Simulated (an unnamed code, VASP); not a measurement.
# InBi in VASP and in the unnamed code

```
CELL_PARAMETERS angstrom
0.00000 3.38078 3.38078
3.31485 0.00000 3.38078
3.31485 3.38078 0.00000
ATOMIC_POSITIONS crystal
In 0.00000 0.00000 0.00000
Bi 0.25000 0.25000 0.25000
```

Change from the starting cell: uniaxial x strain -1.9%.

Alike in both runs: task single point; functional HSE06; k mesh 4 × 4 × 4; occupations fermi-dirac, width 0.02 eV; no spin polarisation.

|  | VASP | unnamed code |
| --- | --- | --- |
| version | VASP 6.6.1 | unnamed code |
| potentials or method | VASP PAW PBE potentials, release 64 (In_d, Bi_d) | plane waves, PAW |
| plane-wave cutoff (eV) | 520 | 420 |
| valence electrons in the cell | 28 | 28 |

```csv
,VASP,unnamed code,unnamed code less VASP
pressure (GPa),0.9,0.9,+0.01
"traceless stress, the component that is largest in VASP (GPa)",0.12,0.12,0.000
```

The unnamed code's warnings: stress exchange threshold loose, stress scf threshold loose.

The k mesh is coarse, so the values compare programs but aren't converged. Spin-orbit coupling is off throughout.
